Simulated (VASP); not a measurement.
# Li3Mg (Fm-3m) in VASP: a series of runs

Li3Mg is run at these levels: LDA; tasks: single point, relaxation of cell and atoms.

All numbers are computed with VASP 6.6.1; they aren't measurements. Logs are shortened: lines on timing, memory, paths and dates and some standing lists are left out, and cuts for length are marked.

## Step 1: The cell of the first run

The structure is cubic, space group Fm-3m (No. 225). The conventional cell has a = 6.709 Å, b = 6.709 Å, c = 6.709 Å, α = 90.00°, β = 90.00°, γ = 90.00°. Within 3.8 Å of Li (site symmetry -43m) lie 10 Li at 2.90 to 3.35 Å and 4 Mg at 2.90 Å. Li (site symmetry m-3m) has 8 Li at 2.90 Å and 6 Mg at 3.35 Å within 3.8 Å. Within 3.8 Å of Mg (site symmetry m-3m) lie 14 Li at 2.90 to 3.35 Å.

## Step 2: Single point, LDA

INCAR reads:

```
  PREC = Accurate
  ENCUT = 750
  EDIFF = 1E-6
  ISMEAR = 0
  SIGMA = 0.1
  LREAL = False
  LASPH = True
  NELM = 120
  ALGO = Normal
  ISIF = 2
  LWAVE = False
  LCHARG = False
  NBANDS = 14
  GGA_COMPAT = False
```

KPOINTS reads:

```
Automatic mesh
0
Gamma
  6 6 6
```

POSCAR reads:

```
Li3Mg
1.0
    0.0000000000      3.3543118856      3.3543118856
    3.3543118856      0.0000000000      3.3543118856
    3.3543118856      3.3543118856      0.0000000000
Li Mg
3 1
Direct
    0.2500000000      0.2500000000      0.2500000000
    0.5000000000      0.5000000000      0.5000000000
    0.7500000000      0.7500000000      0.7500000000
    0.0000000000      0.0000000000      0.0000000000
```

Potentials or basis: VASP PAW LDA potentials, release 64 (Li_sv, Mg).

Run with:

```
$ cat potpaw_LDA.64/Li_sv/POTCAR potpaw_LDA.64/Mg/POTCAR > POTCAR
$ mpirun -np 1 vasp_std > vasp.out
```

OUTCAR:

```text
PREC = Accurate
   ENCUT = 750
   EDIFF = 1E-6
   ISMEAR = 0
   LREAL = False
   LASPH = True
   NELM = 120
   ISIF = 2

 ion  position               nearest neighbor table
   1  0.250  0.250  0.250-   4 2.90   4 2.90   4 2.90   4 2.90
   2  0.500  0.500  0.500-
   3  0.750  0.750  0.750-   4 2.90   4 2.90   4 2.90   4 2.90
   4  0.000  0.000  0.000-   3 2.90   3 2.90   3 2.90   1 2.90   3 2.90   1 2.90   1 2.90   1 2.90

  LATTYP: Found a face centered cubic cell.
 ALAT       =     6.7086237712

  Lattice vectors:

 A1 = (   0.0000000000,   3.3543118856,   3.3543118856)
 A2 = (   3.3543118856,   0.0000000000,   3.3543118856)
 A3 = (   3.3543118856,   3.3543118856,   0.0000000000)

Analysis of symmetry for initial positions (statically):
=====================================================================
 Subroutine PRICEL returns:
 Original cell was already a primitive cell.

 Routine SETGRP: Setting up the symmetry group for a
 face centered cubic supercell.

 Subroutine GETGRP returns: Found 48 space group operations
 (whereof 48 operations were pure point group operations)
 out of a pool of 48 trial point group operations.

The static configuration has the point symmetry O_h .

Analysis of symmetry for dynamics (positions and initial velocities):
=====================================================================
 Subroutine PRICEL returns:
 Original cell was already a primitive cell.

 Routine SETGRP: Setting up the symmetry group for a
 face centered cubic supercell.

 Subroutine GETGRP returns: Found 48 space group operations
 (whereof 48 operations were pure point group operations)
 out of a pool of 48 trial point group operations.

The dynamic configuration has the point symmetry O_h .

 Subroutine INISYM returns: Found 48 space group operations
 (whereof 48 operations are pure point group operations),
 and found     1 'primitive' translations

----------------------------------------------------------------------------------------

                                     Primitive cell

  volume of cell :      75.4815

  direct lattice vectors                    reciprocal lattice vectors
     0.000000000  3.354311886  3.354311886    -0.149061869  0.149061869  0.149061869
     3.354311886  0.000000000  3.354311886     0.149061869 -0.149061869  0.149061869
     3.354311886  3.354311886  0.000000000     0.149061869  0.149061869 -0.149061869

  length of vectors
     4.743713361  4.743713361  4.743713361     0.258182731  0.258182731  0.258182731

  position of ions in fractional coordinates (direct lattice)
     0.250000000  0.250000000  0.250000000
     0.500000000  0.500000000  0.500000000
     0.750000000  0.750000000  0.750000000
     0.000000000  0.000000000  0.000000000

  ion indices of the primitive-cell ions
   primitive index   ion index
                 1           1
                 2           2
                 3           3
                 4           4

----------------------------------------------------------------------------------------

 KPOINTS: Automatic mesh

Automatic generation of k-mesh.
 Grid dimensions read from file:
 generate k-points for:    6    6    6

 Generating k-lattice:

  Cartesian coordinates                     Fractional coordinates (reciprocal lattice)
    -0.024843645  0.024843645  0.024843645     0.166666667  0.000000000  0.000000000
     0.024843645 -0.024843645  0.024843645     0.000000000  0.166666667  0.000000000
     0.024843645  0.024843645 -0.024843645     0.000000000  0.000000000  0.166666667

  Length of vectors
     0.043030455  0.043030455  0.043030455

  Shift w.r.t. Gamma in fractional coordinates (k-lattice)
     0.000000000  0.000000000  0.000000000

 Subroutine IBZKPT returns following result:
 ===========================================

 Found     16 irreducible k-points:

 Following reciprocal coordinates:
            Coordinates               Weight
  0.000000  0.000000  0.000000      1.000000
  0.166667  0.000000  0.000000      8.000000
  0.333333  0.000000  0.000000      8.000000
  0.500000  0.000000  0.000000      4.000000
  0.166667  0.166667  0.000000      6.000000
  0.333333  0.166667  0.000000     24.000000
[... 8 lines left out ...]
 -0.333333  0.333333  0.166667     24.000000
 -0.333333  0.500000  0.166667     12.000000
   k-points           NKPTS =     16   k-points in BZ     NKDIM =     16   number of bands    NBANDS=     14
   number of dos      NEDOS =    301   number of ions     NIONS =      4
   total plane-waves  NPLWV =  74088
   dimension x,y,z NGX =    42 NGY =   42 NGZ =   42
   dimension x,y,z NGXF=    84 NGYF=   84 NGZF=   84
   ions per type =               3   1
   NGX,Y,Z   is equivalent  to a cutoff of  14.72, 14.72, 14.72 a.u.
   NGXF,Y,Z  is equivalent  to a cutoff of  29.44, 29.44, 29.44 a.u.
 SYSTEM =  unknown system
   PREC   = accura    normal or accurate (medium, high low for compatibility)
   ISTART =      0    job   : 0-new  1-cont  2-samecut
   ICHARG =      2    charge: 1-file 2-atom 10-const
   ISPIN  =      1    spin polarized calculation?
   LNONCOLLINEAR =      F non collinear calculations
   LSORBIT =      F    spin-orbit coupling
   LASPH  =      T    aspherical Exc in radial PAW
   ENCUT  =  750.0 eV  55.12 Ry    7.42 a.u.  10.59 10.59 10.59*2*pi/ulx,y,z
   NELM   =    120;   NELMIN=  2; NELMDL= -5     # of ELM steps
   EDIFF  = 0.1E-05   stopping-criterion for ELM
   LREAL  =      F    real-space projection
   EDIFFG = 0.1E-04   stopping-criterion for IOM
   NSW    =      0    number of steps for IOM
   IBRION =     -1    ionic relax: 0-MD 1-quasi-New 2-CG
   NFREE  =      0    steps in history (QN), initial steepest desc. (CG)
   ISIF   =      2    stress and relaxation
   ISYM   =      2    0-nonsym 1-usesym 2-fastsym
   POTIM  = 0.5000    time-step for ionic-motion
   TEBEG  =    0.0;   TEEND  =   0.0 temperature during run
   PSTRESS=    0.0 pullay stress
   NELECT =      11.0000    total number of electrons
   NUPDOWN=      -1.0000    fix difference up-down
   EMIN   =  10.00;   EMAX   =-10.00  energy-range for DOS
   EFERMI =   0.00;   METHOD = LEGACY
   ISMEAR =     0;   SIGMA  =   0.10  broadening in eV -4-tet -1-fermi 0-gaus
   EFERMI_NEDOS =   21; number of points for ismear=-14 and -15
   IALGO  =     38    algorithm
   IMIX   =      4    mixing-type and parameters
     AMIX     =   0.40;   BMIX     =  1.00
     AMIX_MAG =   1.60;   BMIX_MAG =  1.00
  volume/ion in A,a.u.               =      18.87       127.34
  Fermi-wavevector in a.u.,A,eV,Ry     =   0.861507  1.628013 10.098173  0.742195
  Thomas-Fermi vector in A             =   1.979171
   LORBIT       =      0    0 simple, 1 ext, 2 COOP (PROOUT), +10 PAW based schemes
   GGA     = CA    functional components
   LHFCALC =     F    Hartree Fock is set to
   AEXX    =    0.0000 exact exchange contribution
   IVDW    =     0    specifies the selected vdW correction
   LEPSILON=     F    determine dielectric tensor
   LRPA    =     F    only Hartree local field effects (RPA)
 non-spin polarized calculation
 Gauss-broadening in eV      SIGMA  =   0.10
  energy-cutoff  :      750.00
  volume of cell :       75.48
 maximum number of plane-waves:      3548
   NGX = 21   NGY = 21   NGZ = 21

 number of electron      11.0000006 magnetization

 Free energy of the ion-electron system (eV)
  ---------------------------------------------------
  ext. energy  EPLUGINS =         0.00000000
  ---------------------------------------------------
  free energy    TOTEN  =        -8.13987890 eV

  energy without entropy =       -8.13460520  energy(sigma->0) =       -8.13724205

 E-fermi :   1.3732     XC(G=0):  -7.8831

 val. band max:        1.2418068699   @ k =  -0.3333   0.3333   0.1667
 cond. band min:       1.4493835163   @ k =   0.5000   0.3333   0.0000
 fundamental gap:      0.2075766464
 Fermi energy:         1.3732223693

 k-point     1 :       0.0000    0.0000    0.0000
  band No.  band energies     occupation
      1     -43.9629      2.00000
      2     -43.9059      2.00000
      3     -43.9042      2.00000
      4      -3.3930      2.00000
      5       4.2670      0.00000
      6       4.2670      0.00000
      7       4.2670      0.00000
      8       4.5070      0.00000
      9       4.5070      0.00000
     10       4.5070      0.00000
     11       6.8636      0.00000
     12       6.8636      0.00000
     13       6.8636      0.00000
     14       8.2032      0.00000

 k-point     2 :       0.1667    0.0000    0.0000
  band No.  band energies     occupation
      1     -43.9619      2.00000
      2     -43.9065      2.00000
      3     -43.9047      2.00000
      4      -3.1767      2.00000
      5       2.2243      0.00000
      6       3.5805      0.00000
      7       3.5805      0.00000
      8       5.5879      0.00000
      9       5.5879      0.00000
     10       5.7736      0.00000
     11       5.7736      0.00000
     12       5.9687      0.00000
     13       6.9613      0.00000
     14       9.0626      0.00000

 k-point     3 :       0.3333    0.0000    0.0000
  band No.  band energies     occupation
      1     -43.9598      2.00000
      2     -43.9074      2.00000
      3     -43.9058      2.00000
      4      -2.5458      2.00000
      5       0.3224      2.00000
      6       3.3143      0.00000
      7       3.3143      0.00000
      8       4.3598      0.00000
      9       4.3598      0.00000
     10       6.1334      0.00000
     11       7.4928      0.00000
     12       7.5667      0.00000
     13       7.5667      0.00000
     14      10.4152      0.00000

 k-point     4 :       0.5000    0.0000    0.0000
  band No.  band energies     occupation
      1     -43.9586      2.00000
      2     -43.9079      2.00000
      3     -43.9064      2.00000
      4      -1.8437      2.00000
      5      -0.8131      2.00000
      6       3.5586      0.00000
      7       3.5586      0.00000
      8       3.5930      0.00000
      9       3.5930      0.00000
     10       6.1046      0.00000
     11       7.6984      0.00000
     12       9.5275      0.00000
     13       9.5275      0.00000
     14      10.4122      0.00000

 k-point     5 :       0.1667    0.1667    0.0000
  band No.  band energies     occupation
      1     -43.9616      2.00000
      2     -43.9067      2.00000
      3     -43.9049      2.00000
      4      -3.1035      2.00000
      5       2.6061      0.00000
      6       2.6061      0.00000
      7       3.9287      0.00000
      8       4.2706      0.00000
      9       4.4446      0.00000
     10       6.8238      0.00000
     11       6.8238      0.00000
[... 140 lines left out ...]
 k-point    14 :       0.5000    0.3333    0.1667
  band No.  band energies     occupation
      1     -43.9583      2.00000
      2     -43.9080      2.00000
      3     -43.9067      2.00000
      4      -1.9818      2.00000
      5       0.6438      2.00000
      6       0.9806      2.00000
      7       1.8269      0.00000
      8       4.9892      0.00000
      9       5.3163      0.00000
     10       6.0169      0.00000
     11       8.5010      0.00000
     12       9.1028      0.00000
     13       9.3848      0.00000
     14       9.8099      0.00000

 k-point    15 :      -0.3333    0.3333    0.1667
  band No.  band energies     occupation
      1     -43.9575      2.00000
      2     -43.9079      2.00000
      3     -43.9075      2.00000
      4      -1.2953      2.00000
      5      -0.2967      2.00000
      6       0.9795      2.00000
      7       1.2418      1.93690
      8       5.1493      0.00000
      9       5.6209      0.00000
     10       7.1738      0.00000
     11       7.4550      0.00000
     12       8.8499      0.00000
     13       9.4641      0.00000
     14      10.6002      0.00000

 k-point    16 :      -0.3333    0.5000    0.1667
  band No.  band energies     occupation
      1     -43.9572      2.00000
      2     -43.9085      2.00000
      3     -43.9072      2.00000
      4      -1.0080      2.00000
      5       0.0482      2.00000
      6       0.5506      2.00000
      7       0.6831      2.00000
      8       4.8185      0.00000
      9       5.3388      0.00000
     10       7.5954      0.00000
     11       7.6350      0.00000
     12       9.8046      0.00000
     13      10.6274      0.00000
     14      11.0084      0.00000

------------------------ aborting loop because EDIFF is reached ----------------------------------------

  FORCE on cell =-STRESS in cart. coord.  units (eV):
  Direction    XX          YY          ZZ          XY          YZ          ZX
  --------------------------------------------------------------------------------------
  -------------------------------------------------------------------------------------
  Total       -0.0769243     -0.0769243     -0.0769243      0.0000000     -0.0000000      0.0000000
  in kB       -1.6328037     -1.6328037     -1.6328037      0.0000000     -0.0000000      0.0000000
  external PRESSURE =      -1.6328037 kB  Pullay stress =       0.0000000 kB

 VOLUME and BASIS-vectors are now :
 -----------------------------------------------------------------------------
  energy-cutoff  :      750.00
  volume of cell :       75.48
      direct lattice vectors                 reciprocal lattice vectors
     0.000000000  3.354311886  3.354311886    -0.149061869  0.149061869  0.149061869
     3.354311886  0.000000000  3.354311886     0.149061869 -0.149061869  0.149061869
     3.354311886  3.354311886  0.000000000     0.149061869  0.149061869 -0.149061869

 POSITION                                       TOTAL-FORCE (eV/Angst)
 -----------------------------------------------------------------------------------
      1.67716      1.67716      1.67716        -0.000000     -0.000000     -0.000000
      3.35431      3.35431      3.35431         0.000000      0.000000      0.000000
      5.03147      5.03147      5.03147         0.000000      0.000000      0.000000
      0.00000      0.00000      0.00000         0.000000      0.000000      0.000000
 -----------------------------------------------------------------------------------
    total drift:                               -0.000000     -0.000000      0.000000

  FREE ENERGIE OF THE ION-ELECTRON SYSTEM (eV)
  ---------------------------------------------------
  free  energy   TOTEN  =        -8.1398788972 eV

  energy  without entropy=       -8.1346052030  energy(sigma->0) =       -8.13724205
```

It took 13 s on 1 thread of Intel Xeon 8481C, shared host; peak memory 0.21 GiB.

What came out:

* Free energy: -8.1399 eV
* Pressure: -0.2 GPa
* Band gap on the k mesh: zero (an odd number of electrons rules out a gap without spin polarisation)

Levels at points of the mesh, in eV from the Fermi level:
```tsv
k point	band 3	band 4	band 5	band 6	band 7	band 8
(0.00, 0.00, 0.00)	-45.28	-4.77	2.89	2.89	2.89	3.13
(0.50, 0.00, 0.00)	-45.28	-3.22	-2.19	2.19	2.19	2.22
(0.50, 0.50, 0.00)	-45.28	-2.54	-1.56	-0.19	-0.19	2.08
```

(Part 1 of 2 ends here.)

The gap in the log of VASP goes by the Fermi energy; the results here count the filled bands.